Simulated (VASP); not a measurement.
Here is a VASP 6.6.1 calculation.

File POSCAR:

```
CdF2
1.0
    0.0000000000      2.6940000000      2.6940000000
    2.6940000000      0.0000000000      2.6940000000
    2.6940000000      2.6940000000      0.0000000000
Cd F
1 2
Direct
    0.0000000000      0.0000000000      0.0000000000
    0.7500000000      0.7500000000      0.7500000000
    0.2500000000      0.2500000000      0.2500000000
```

The input INCAR.step1:

```
PREC     = Accurate       # precision mode
ENCUT    = 520            # plane-wave cutoff, eV
EDIFF    = 1E-7           # SCF threshold, eV
ISMEAR   = 0              # smearing method
SIGMA    = 0.01           # smearing width, eV
LREAL    = F              # projectors in reciprocal space
LASPH    = T              # aspherical terms in the spheres
NELM     = 150            # most SCF steps
ALGO     = Normal         # electronic algorithm
ISIF     = 2              # what is computed and relaxed
LWAVE    = F              # write WAVECAR
LCHARG   = T              # write CHGCAR
LNONCOLLINEAR= T              # non-collinear magnetism
MAGMOM   = 0 0 0 0 0 0 0 0 0 # initial moments
LSORBIT  = T              # spin-orbit coupling
GGA_COMPAT= F            
LORBMOM  = T            
NBANDS   = 39             # bands
```

File KPOINTS.step1:

```
Automatic mesh
0
Gamma
  7 7 7
```

INCAR.step2

```
PREC     = Accurate       # precision mode
ENCUT    = 520            # plane-wave cutoff, eV
EDIFF    = 1E-7           # SCF threshold, eV
ISMEAR   = -5             # smearing method
SIGMA    = 0.01           # smearing width, eV
LREAL    = F              # projectors in reciprocal space
LASPH    = T              # aspherical terms in the spheres
NELM     = 150            # most SCF steps
ALGO     = Normal         # electronic algorithm
ISIF     = 2              # what is computed and relaxed
LWAVE    = F              # write WAVECAR
LCHARG   = F              # write CHGCAR
LNONCOLLINEAR= T              # non-collinear magnetism
MAGMOM   = 0 0 0 0 0 0 0 0 0 # initial moments
LORBIT   = 11             # projections on sites
LSORBIT  = T              # spin-orbit coupling
GGA_COMPAT= F            
LORBMOM  = T            
NBANDS   = 39             # bands
NEDOS    = 1001           # points of the DOS
ICHARG   = 11             # starting density
```

Contents of KPOINTS.step2:

```
Automatic mesh
0
Gamma
  11 11 11
```

Potentials or basis: VASP PAW LDA potentials, release 64 (Cd, F).

Command:

```sh
$ cat potpaw_LDA.64/Cd/POTCAR potpaw_LDA.64/F/POTCAR > POTCAR
$ cp INCAR.step1 INCAR
$ cp KPOINTS.step1 KPOINTS
$ mpirun -np 1 vasp_ncl > vasp.out
$ cp INCAR.step2 INCAR
$ cp KPOINTS.step2 KPOINTS
$ mpirun -np 1 vasp_ncl > vasp.out
```

(1) Estimate the net moment.

Answers

(1) 0.00 μB per cell.

The VASP run behind this (3 atoms in its input) took 1.7 min (wall time) on one MPI rank of Intel Xeon 6975P-C (Granite Rapids). The host was shared, so the time is rough.
